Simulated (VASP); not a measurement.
Write the native input for VASP 6.6.1 that does the following.

| Item | Value |
| --- | --- |
| Task | single point |
| Functional | PBE |
| Potentials or basis | VASP PAW PBE potentials, release 64 (Pt) |
| Cutoff | 500 eV |
| k mesh | 12 × 12 × 12 |
| Occupations | fermi-dirac, width 0.08 eV |
| Spin | no spin polarisation |
| Dipole correction | no |
| Further INCAR settings | ALGO = Normal; EDIFF = 1e-06; NBANDS = 11 |

The structure of Pt lies in POSCAR:

```
Pt
1.0
    2.6249474255      0.0000000000      0.0000000000
    0.0000000000      2.6249474255      0.0000000000
    0.0000000000      0.0000000000      2.6249474255
Pt
1
Direct
    0.0000000000      0.0000000000      0.0000000000
```

These files were run (other wordings do the same):

INCAR

```
PREC = Accurate ; ENCUT = 500
EDIFF = 1E-6 ; ISMEAR = -1
SIGMA = 0.08 ; LREAL = False
LASPH = True ; NELM = 120
ALGO = Normal ; ISIF = 2
LWAVE = False ; LCHARG = True
GGA = PE ; LELF = True
LVHAR = True ; NBANDS = 11
GGA_COMPAT = False
```

KPOINTS

```
Automatic mesh
0
Gamma
  12 12 12
```

Potentials or basis: VASP PAW PBE potentials, release 64 (Pt).

Run with:

```bash
$ cat potpaw_PBE.64/Pt/POTCAR > POTCAR
$ mpirun -np 1 vasp_std > vasp.out
```

It gave:

```json
{
  "Pressure": "-0.5 GPa",
  "Band gap on the k mesh": "zero (band 5 reaches 10.21 eV, above the bottom of band 6 at 7.22 eV)"
}
```

Caveat: spin-orbit coupling is left out, which moves the levels of the heavy elements.

It took 8.8 s on 1 thread of Intel(R) Xeon(R) Platinum 8488C (Sapphire Rapids) (shared host), peak memory 0.13 GiB.
